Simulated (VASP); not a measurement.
Here is a VASP 6.6.1 calculation.

The input INCAR:

```
SYSTEM = Zr2CO2
PREC = Accurate
ENCUT = 520
EDIFF = 1E-6
ISMEAR = 0
SIGMA = 0.04
LREAL = .False.
LASPH = .True.
NELM = 120
ALGO = Normal
ISIF = 2
LWAVE = .False.
LCHARG = .True.
LDIPOL = .True.
IDIPOL = 3
DIPOL = 0.5 0.5 0.623
GGA = PS
IVDW = 12
LELF = .True.
LVHAR = .True.
LVACPOTAV = .True.
NBANDS = 28
GGA_COMPAT = .False.
NELMDL = -8
```

File KPOINTS:

```
regular mesh
0
Gamma
  12 12 1
  0 0 0
```

Contents of POSCAR:

```
Zr2CO2
1.0
    3.2202045904      0.0000000000      0.0000000000
   -1.6101022952      2.7887789807      0.0000000000
    0.0000000000      0.0000000000     26.0000000000
O Zr C
2 2 1
Direct
    0.6666666667      0.3333333333      0.5332927410
    0.3333333333      0.6666666667      0.7126071752
    0.3333333333      0.6666666667      0.5693354142
    0.6666666667      0.3333333333      0.6763725277
    0.0000000000      0.0000000000      0.6228344579
```

Potentials or basis: VASP PAW PBE potentials, release 64 (O, Zr_sv, C).

Run with:

```sh
$ cat potpaw_PBE.64/O/POTCAR potpaw_PBE.64/Zr_sv/POTCAR potpaw_PBE.64/C/POTCAR > POTCAR
$ mpirun -np 1 vasp_std > vasp.out
```

Task: Predict the band gap on the k mesh.

Result: 0.79 eV (least direct gap 1.76 eV).

Task: Estimate the dispersion energy per atom.

Result: -0.190 eV.

Task: What does it give for the largest force?

Result: 0.113 eV/Å.

Forces on the atoms (eV/Å):
```
O    0.000  0.000 -0.113
O    0.000  0.000  0.039
Zr   0.000  0.000  0.038
Zr   0.000  0.000  0.019
C    0.000  0.000  0.017
```

Caveat: semilocal functionals underestimate gaps, and a narrow one can read as zero; the PAW data sets were made with another functional, which shifts forces and pressure a little.

Timing: the PBEsol+D3(BJ) single point behind this (5 atoms in its input) took 3.3 min of wall time on one MPI rank of Intel Xeon (Emerald Rapids). The host was shared with other jobs, which can slow a run.
